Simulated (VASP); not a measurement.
Write the native input for VASP 6.6.1 that does the following.

| Quantity | Value |
| --- | --- |
| Task | electric field gradients |
| Functional | r2SCAN |
| Potentials or basis | VASP PAW PBE potentials, release 64 (Rh_pv) |
| Cutoff | 520 eV |
| k mesh | 16 × 16 × 16 |
| Occupations | fermi-dirac, width 0.05 eV |
| Spin | no spin polarisation |
| Dipole correction | no |
| Further INCAR settings | ALGO = Normal; EDIFF = 1e-08; NBANDS = 14 |

Rh:

```
Rh
1.0
    -1.51448    1.51448    1.51448
     1.51448   -1.51448    1.51448
     1.51448    1.51448   -1.51448
Rh
1
Direct
  0.00000 0.00000 0.00000
```

The input as run:

POSCAR

```
Rh
1.0
   -1.5144787490      1.5144787490      1.5144787490
    1.5144787490     -1.5144787490      1.5144787490
    1.5144787490      1.5144787490     -1.5144787490
Rh
1
Direct
    0.0000000000      0.0000000000      0.0000000000
```

INCAR.step1

```
PREC     = Accurate       # precision mode
ENCUT    = 520            # plane-wave cutoff, eV
ISMEAR   = -1             # smearing method
SIGMA    = 0.05           # smearing width, eV
LREAL    = False          # projectors in reciprocal space
LASPH    = True           # aspherical terms in the spheres
NELM     = 60             # most SCF steps
NBANDS   = 14             # bands
GGA      = PE             # functional
ALGO     = Normal         # electronic algorithm
EDIFF    = 1E-4           # SCF threshold, eV
LWAVE    = True           # write WAVECAR
LCHARG   = False          # write CHGCAR
```

INCAR.step2

```
PREC     = Accurate       # precision mode
ENCUT    = 520            # plane-wave cutoff, eV
EDIFF    = 1E-8           # SCF threshold, eV
ISMEAR   = -1             # smearing method
SIGMA    = 0.05           # smearing width, eV
LREAL    = False          # projectors in reciprocal space
LASPH    = True           # aspherical terms in the spheres
NELM     = 60             # most SCF steps
ALGO     = Normal         # electronic algorithm
ISIF     = 2              # what is computed and relaxed
LWAVE    = False          # write WAVECAR
LCHARG   = False          # write CHGCAR
METAGGA  = R2SCAN         # meta-GGA
LMIXTAU  = True         
LEFG     = True         
NBANDS   = 14             # bands
ISTART   = 1
```

KPOINTS

```
regular mesh
0
Gamma
  16 16 16
```

Potentials or basis: VASP PAW PBE potentials, release 64 (Rh_pv).

Command:

```console
$ cat potpaw_PBE.64/Rh_pv/POTCAR > POTCAR
$ cp INCAR.step1 INCAR
$ mpirun -np 1 vasp_std > vasp.out
$ cp INCAR.step2 INCAR
$ mpirun -np 1 vasp_std > vasp.out
```

It gave:

```json
{"Pressure": "5.3 GPa"}
```

Caveat: without QUAD_EFG the Cq values of the log hold for a quadrupole moment of 1 mb, not for the nuclei; the PAW data sets were made with another functional, which shifts forces and pressure a little.

It took 43 s on 1 thread of Intel(R) Xeon(R) 6975P-C (Granite Rapids) (shared host), peak memory 0.15 GiB.
